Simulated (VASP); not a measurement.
# CdSnO2 (P3m1) in VASP: notebook

CdSnO2 is run at these levels: PBE; tasks: single point.

Everything below comes from runs of VASP 6.6.1. Logs are shortened: lines on timing, memory, paths and dates and some standing lists are left out, and cuts for length are marked.

### Step 1. The cell of the first run

The structure is trigonal, space group P3m1 (No. 156). The conventional cell has a = 3.605 Å, b = 3.605 Å, c = 6.002 Å, α = 90.00°, β = 90.00°, γ = 120.00°. Cd (site symmetry 3m) has 6 O at 2.23 to 2.73 Å within 3.0 Å. Within 3.1 Å of Sn (site symmetry 3m) lie 4 O at 2.31 to 2.36 Å. Within 3.0 Å of O (site symmetry 3m) lie 3 Cd at 2.23 Å and 1 Sn at 2.31 Å. O (site symmetry 3m) has 3 Sn at 2.36 Å and 3 Cd at 2.73 Å within 3.1 Å.

### Step 2. Single point, PBE

Input file INCAR:

```
PREC = Accurate
ENCUT = 600
EDIFF = 1E-6
ISMEAR = 0
SIGMA = 0.15
LREAL = False
LASPH = True
NELM = 120
ALGO = Normal
ISIF = 2
LWAVE = False
LCHARG = False
GGA = PE
NBANDS = 27
GGA_COMPAT = False
```

Input file KPOINTS:

```
regular mesh
0
Gamma
  4 4 3
```

Input file POSCAR:

```
CdSnO2
1.0
    3.6051079367      0.0000000000      0.0000000000
   -1.8025539683      3.1221150565      0.0000000000
    0.0000000000      0.0000000000      6.0017107472
Cd Sn O
1 1 2
Direct
    0.0000000000      0.0000000000      0.9313726325
    0.3333333333      0.6666666667      0.4112052627
    0.3333333333      0.6666666667      0.7963555302
    0.6666666667      0.3333333333      0.2260675847
```

Potentials or basis: VASP PAW PBE potentials, release 64 (Cd, Sn_d, O).

Command:

```sh
> cat potpaw_PBE.64/Cd/POTCAR potpaw_PBE.64/Sn_d/POTCAR potpaw_PBE.64/O/POTCAR > POTCAR
> mpirun -np 1 vasp_std > vasp.out
```

OUTCAR:

```text
PREC = Accurate
   ENCUT = 600
   EDIFF = 1E-6
   ISMEAR = 0
   LREAL = False
   LASPH = True
   NELM = 120
   ISIF = 2
   GGA = PE

 ion  position               nearest neighbor table
   1  0.000  0.000  0.931-   3 2.23   3 2.23   3 2.23   4 2.73   4 2.73   4 2.73   2 3.55   2 3.55
                             2 3.55   2 3.75   2 3.75   2 3.75
   2  0.333  0.667  0.411-   3 2.31   4 2.36   4 2.36   4 2.36   1 3.55   1 3.55   1 3.55   1 3.75
                             1 3.75   1 3.75
   3  0.333  0.667  0.796-   1 2.23   1 2.23   1 2.23   2 2.31
   4  0.667  0.333  0.226-   2 2.36   2 2.36   2 2.36   1 2.73   1 2.73   1 2.73

  LATTYP: Found a hexagonal cell.
 ALAT       =     3.6051079367
 C/A-ratio  =     1.6647797660

  Lattice vectors:

 A1 = (   3.6051079367,   0.0000000000,   0.0000000000)
 A2 = (  -1.8025539683,   3.1221150565,   0.0000000000)
 A3 = (   0.0000000000,   0.0000000000,   6.0017107472)

Analysis of symmetry for initial positions (statically):
=====================================================================
 Subroutine PRICEL returns:
 Original cell was already a primitive cell.

 Routine SETGRP: Setting up the symmetry group for a
 hexagonal supercell.

 Subroutine GETGRP returns: Found  6 space group operations
 (whereof  6 operations were pure point group operations)
 out of a pool of 24 trial point group operations.

The static configuration has the point symmetry C_3v.

Analysis of symmetry for dynamics (positions and initial velocities):
=====================================================================
 Subroutine PRICEL returns:
 Original cell was already a primitive cell.

 Routine SETGRP: Setting up the symmetry group for a
 hexagonal supercell.

 Subroutine GETGRP returns: Found  6 space group operations
 (whereof  6 operations were pure point group operations)
 out of a pool of 24 trial point group operations.

The dynamic configuration has the point symmetry C_3v.

 Subroutine INISYM returns: Found  6 space group operations
 (whereof  6 operations are pure point group operations),
 and found     1 'primitive' translations

----------------------------------------------------------------------------------------

                                     Primitive cell

  volume of cell :      67.5526

  direct lattice vectors                    reciprocal lattice vectors
     3.605107937  0.000000000  0.000000000     0.277384205  0.160147846  0.000000000
    -1.802553968  3.122115057  0.000000000     0.000000000  0.320295691  0.000000000
     0.000000000  0.000000000  6.001710747     0.000000000  0.000000000  0.166619159

  length of vectors
     3.605107937  3.605107937  6.001710747     0.320295691  0.320295691  0.166619159

  position of ions in fractional coordinates (direct lattice)
     0.000000000  0.000000000  0.931372633
     0.333333333  0.666666667  0.411205263
     0.333333333  0.666666667  0.796355530
     0.666666667  0.333333333  0.226067585

  ion indices of the primitive-cell ions
   primitive index   ion index
                 1           1
                 2           2
                 3           3
                 4           4

----------------------------------------------------------------------------------------

 KPOINTS: regular mesh

Automatic generation of k-mesh.
 Grid dimensions read from file:
 generate k-points for:    4    4    3

 Generating k-lattice:

  Cartesian coordinates                     Fractional coordinates (reciprocal lattice)
     0.069346051  0.040036961  0.000000000     0.250000000  0.000000000  0.000000000
     0.000000000  0.080073923  0.000000000     0.000000000  0.250000000  0.000000000
     0.000000000  0.000000000  0.055539720     0.000000000  0.000000000  0.333333333

  Length of vectors
     0.080073923  0.080073923  0.055539720

  Shift w.r.t. Gamma in fractional coordinates (k-lattice)
     0.000000000  0.000000000  0.000000000

 Subroutine IBZKPT returns following result:
 ===========================================

 Found      9 irreducible k-points:

 Following reciprocal coordinates:
            Coordinates               Weight
  0.000000  0.000000  0.000000      1.000000
  0.250000 -0.000000  0.000000      6.000000
  0.500000 -0.000000  0.000000      3.000000
  0.250000  0.250000  0.000000      6.000000
  0.000000  0.000000  0.333333      2.000000
  0.250000 -0.000000  0.333333      6.000000
  0.000000  0.250000  0.333333      6.000000
  0.500000 -0.000000  0.333333      6.000000
  0.250000  0.250000  0.333333     12.000000
   k-points           NKPTS =      9   k-points in BZ     NKDIM =      9   number of bands    NBANDS=     27
   number of dos      NEDOS =    301   number of ions     NIONS =      4
   total plane-waves  NPLWV =  43200
   dimension x,y,z NGX =    30 NGY =   30 NGZ =   48
   dimension x,y,z NGXF=    60 NGYF=   60 NGZF=   96
   ions per type =               1   1   2
   NGX,Y,Z   is equivalent  to a cutoff of  13.83, 13.83, 13.30 a.u.
   NGXF,Y,Z  is equivalent  to a cutoff of  27.67, 27.67, 26.59 a.u.
 SYSTEM =  unknown system
   PREC   = accura    normal or accurate (medium, high low for compatibility)
   ISTART =      0    job   : 0-new  1-cont  2-samecut
   ICHARG =      2    charge: 1-file 2-atom 10-const
   ISPIN  =      1    spin polarized calculation?
   LNONCOLLINEAR =      F non collinear calculations
   LSORBIT =      F    spin-orbit coupling
   LASPH  =      T    aspherical Exc in radial PAW
   ENCUT  =  600.0 eV  44.10 Ry    6.64 a.u.   7.20  7.20 11.99*2*pi/ulx,y,z
   NELM   =    120;   NELMIN=  2; NELMDL= -5     # of ELM steps
   EDIFF  = 0.1E-05   stopping-criterion for ELM
   LREAL  =      F    real-space projection
[... 7 lines left out ...]
   TEBEG  =    0.0;   TEEND  =   0.0 temperature during run
   PSTRESS=    0.0 pullay stress
   NELECT =      38.0000    total number of electrons
   NUPDOWN=      -1.0000    fix difference up-down
   EMIN   =  10.00;   EMAX   =-10.00  energy-range for DOS
   EFERMI =   0.00;   METHOD = LEGACY
   ISMEAR =     0;   SIGMA  =   0.15  broadening in eV -4-tet -1-fermi 0-gaus
   EFERMI_NEDOS =   21; number of points for ismear=-14 and -15
   IALGO  =     38    algorithm
   IMIX   =      4    mixing-type and parameters
     AMIX     =   0.40;   BMIX     =  1.00
     AMIX_MAG =   1.60;   BMIX_MAG =  1.00
  volume/ion in A,a.u.               =      16.89       113.97
  Fermi-wavevector in a.u.,A,eV,Ry     =   1.351415  2.553803 24.848613  1.826322
  Thomas-Fermi vector in A             =   2.478838
   LORBIT       =      0    0 simple, 1 ext, 2 COOP (PROOUT), +10 PAW based schemes
   GGA     = PE    functional components
   LHFCALC =     F    Hartree Fock is set to
   AEXX    =    0.0000 exact exchange contribution
   IVDW    =     0    specifies the selected vdW correction
   LEPSILON=     F    determine dielectric tensor
   LRPA    =     F    only Hartree local field effects (RPA)
 non-spin polarized calculation
 Gauss-broadening in eV      SIGMA  =   0.15
  energy-cutoff  :      600.00
  volume of cell :       67.55
 maximum number of plane-waves:      2269
 NGX is ok and might be reduce to    30
   NGX = 15   NGY = 15   NGZ = 23

 number of electron      37.9999989 magnetization

 Free energy of the ion-electron system (eV)
  ---------------------------------------------------
  ext. energy  EPLUGINS =         0.00000000
  ---------------------------------------------------
  free energy    TOTEN  =       -17.97691603 eV

  energy without entropy =      -17.97630497  energy(sigma->0) =      -17.97661050

 E-fermi :   4.6869     XC(G=0): -10.3499

 val. band max:        4.4059273792   @ k =   0.2500   0.2500   0.0000
 cond. band min:       4.9296549014   @ k =   0.0000   0.0000   0.3333
 fundamental gap:      0.5237275221
 Fermi energy:         4.6869467140

 k-point     1 :       0.0000    0.0000    0.0000
  band No.  band energies     occupation
      1     -17.0899      2.00000
      2     -17.0898      2.00000
      3     -17.0792      2.00000
      4     -16.9896      2.00000
      5     -16.9896      2.00000
      6     -13.9386      2.00000
[... 19 lines left out ...]
     26      14.8430      0.00000
     27      14.8430      0.00000

 k-point     2 :       0.2500   -0.0000    0.0000
  band No.  band energies     occupation
      1     -17.1434      2.00000
      2     -17.0492      2.00000
      3     -17.0471      2.00000
      4     -17.0234      2.00000
      5     -16.9953      2.00000
      6     -13.6357      2.00000
[... 19 lines left out ...]
     26      14.4434      0.00000
     27      15.0150      0.00000

 k-point     3 :       0.5000   -0.0000    0.0000
  band No.  band energies     occupation
      1     -17.2001      2.00000
      2     -17.0554      2.00000
      3     -17.0092      2.00000
      4     -17.0088      2.00000
      5     -17.0003      2.00000
      6     -13.2777      2.00000
[... 19 lines left out ...]
     26      13.7431      0.00000
     27      15.1482      0.00000

 k-point     4 :       0.2500    0.2500    0.0000
  band No.  band energies     occupation
      1     -17.1739      2.00000
      2     -17.0493      2.00000
      3     -17.0330      2.00000
      4     -17.0127      2.00000
      5     -17.0067      2.00000
      6     -13.2937      2.00000
[... 19 lines left out ...]
     26      13.3784      0.00000
     27      14.5845      0.00000

 k-point     5 :       0.0000    0.0000    0.3333
  band No.  band energies     occupation
      1     -17.0899      2.00000
      2     -17.0899      2.00000
      3     -17.0772      2.00000
      4     -16.9896      2.00000
      5     -16.9896      2.00000
      6     -13.8643      2.00000
[... 19 lines left out ...]
     26      14.8844      0.00000
     27      14.8844      0.00000

 k-point     6 :       0.2500   -0.0000    0.3333
  band No.  band energies     occupation
      1     -17.1436      2.00000
      2     -17.0492      2.00000
      3     -17.0459      2.00000
      4     -17.0223      2.00000
      5     -16.9953      2.00000
      6     -13.5838      2.00000
[... 19 lines left out ...]
     26      14.3834      0.00000
     27      15.1034      0.00000

 k-point     7 :       0.0000    0.2500    0.3333
  band No.  band energies     occupation
      1     -17.1438      2.00000
      2     -17.0492      2.00000
      3     -17.0455      2.00000
      4     -17.0225      2.00000
      5     -16.9953      2.00000
      6     -13.5793      2.00000
[... 19 lines left out ...]
     26      13.0523      0.00000
     27      14.7786      0.00000

 k-point     8 :       0.5000   -0.0000    0.3333
  band No.  band energies     occupation
      1     -17.2001      2.00000
      2     -17.0554      2.00000
      3     -17.0088      2.00000
      4     -17.0068      2.00000
      5     -17.0003      2.00000
      6     -13.2739      2.00000
[... 19 lines left out ...]
     26      13.0195      0.00000
     27      15.1081      0.00000

 k-point     9 :       0.2500    0.2500    0.3333
  band No.  band energies     occupation
      1     -17.1740      2.00000
      2     -17.0491      2.00000
      3     -17.0326      2.00000
      4     -17.0122      2.00000
      5     -17.0055      2.00000
      6     -13.2763      2.00000
[... 19 lines left out ...]
     26      13.8752      0.00000
     27      15.0257      0.00000

------------------------ aborting loop because EDIFF is reached ----------------------------------------

  FORCE on cell =-STRESS in cart. coord.  units (eV):
  Direction    XX          YY          ZZ          XY          YZ          ZX
  --------------------------------------------------------------------------------------
  -------------------------------------------------------------------------------------
  Total        0.1786352      0.1786352      0.1440799      0.0000000      0.0000000      0.0000000
  in kB        4.2367760      4.2367760      3.4172117      0.0000000      0.0000000      0.0000000
  external PRESSURE =       3.9635879 kB  Pullay stress =       0.0000000 kB

 VOLUME and BASIS-vectors are now :
 -----------------------------------------------------------------------------
  energy-cutoff  :      600.00
  volume of cell :       67.55
      direct lattice vectors                 reciprocal lattice vectors
     3.605107937  0.000000000  0.000000000     0.277384205  0.160147846  0.000000000
    -1.802553968  3.122115057  0.000000000     0.000000000  0.320295691  0.000000000
     0.000000000  0.000000000  6.001710747     0.000000000  0.000000000  0.166619159

 POSITION                                       TOTAL-FORCE (eV/Angst)
 -----------------------------------------------------------------------------------
      0.00000      0.00000      5.58983         0.000000     -0.000000      0.041271
     -0.00000      2.08141      2.46794         0.000000     -0.000000      0.024351
     -0.00000      2.08141      4.77950        -0.000000      0.000000     -0.037211
      1.80255      1.04071      1.35679        -0.000000     -0.000000     -0.028411
 -----------------------------------------------------------------------------------
    total drift:                                0.000000     -0.000000      0.000091

  FREE ENERGIE OF THE ION-ELECTRON SYSTEM (eV)
  ---------------------------------------------------
  free  energy   TOTEN  =       -17.9769160350 eV

  energy  without entropy=      -17.9763049733  energy(sigma->0) =      -17.97661050
```

Wall time 13 s (1 thread of Intel Xeon Platinum 8559C (Emerald Rapids), shared host); peak memory 0.2 GiB.

What came out:

* Free energy: -17.9769 eV
* Pressure: 0.4 GPa
* Largest force: 0.041 eV/Å
* Band gap on the k mesh: 0.52 eV, indirect (least direct gap 1.31 eV)

Forces on the atoms (eV/Å):
```
Cd   0.000  0.000  0.041
Sn   0.000  0.000  0.024
O    0.000  0.000 -0.037
O    0.000  0.000 -0.028
```

Caveat: the k points lie up to 0.50 Å⁻¹ apart; spin-orbit coupling is left out, which moves the levels of the heavy elements.

### Step 3. Single point, PBE

This run uses another cell than the first one, of 17.52 Å³/atom, 1.037 times its volume.

Input file INCAR:

```
PREC     = Accurate       # precision mode
ENCUT    = 600            # plane-wave cutoff, eV
EDIFF    = 1E-6           # SCF threshold, eV
ISMEAR   = 0              # smearing method
SIGMA    = 0.15           # smearing width, eV
LREAL    = False          # projectors in reciprocal space
LASPH    = True           # aspherical terms in the spheres
NELM     = 120            # most SCF steps
ALGO     = Normal         # electronic algorithm
ISIF     = 2              # what is computed and relaxed
LWAVE    = False          # write WAVECAR
LCHARG   = False          # write CHGCAR
GGA      = PE             # functional
NBANDS   = 27             # bands
GGA_COMPAT= False
```

Input file KPOINTS:

```
Automatic mesh
0
Gamma
  4 4 3
```

Input file POSCAR:

```
CdSnO2
1.0
    3.5966827009      0.0000000028      0.0000000000
   -1.7983413529      3.1148185870      0.0000000000
    0.0000000000      0.0000000000      6.2548284332
Cd Sn O
1 1 2
Direct
    0.3333333333      0.6666666667      0.3110184689
    0.6666666667      0.3333333333      0.8414454638
    0.3333333333      0.6666666667      0.6752997935
    0.0000000000      0.0000000000      0.1884773737
```

Potentials or basis: VASP PAW PBE potentials, release 64 (Cd, Sn_d, O).

Command:

```sh
> cat potpaw_PBE.64/Cd/POTCAR potpaw_PBE.64/Sn_d/POTCAR potpaw_PBE.64/O/POTCAR > POTCAR
> mpirun -np 1 vasp_std > vasp.out
```

Run time: 14 s. Hardware: 1 thread of Intel Xeon Platinum 8559C (Emerald Rapids), shared host; peak memory 0.21 GiB.

Results (log left out):

| Quantity | Value |
| --- | --- |
| Free energy | -18.2346 eV |
| Pressure | 0.2 GPa |
| Largest force | 0.071 eV/Å |
| Band gap on the k mesh | 0.58 eV, indirect (least direct gap 1.21 eV) |

Forces on the atoms (eV/Å):
```
Cd   0.000  0.000  0.029
Sn   0.000  0.000  0.048
O    0.000  0.000 -0.006
O    0.000  0.000 -0.071
```

Stress tensor (GPa, compression positive):
```
0.27 0.00 0.00
0.00 0.27 0.00
0.00 0.00 0.19
```

Levels at points of the mesh, in eV from the valence-band top:
```csv
k point,band 17,band 18,band 19,band 20,band 21,band 22
"(0.00, 0.00, 0.00)",-1.25,-0.64,-0.64,1.30,3.38,6.70
"(0.50, 0.00, 0.00)",-1.91,-1.42,-0.11,1.81,4.47,5.35
```

Caveat: the k points lie up to 0.50 Å⁻¹ apart; spin-orbit coupling is left out, which moves the levels of the heavy elements. A k mesh can miss the band edges.
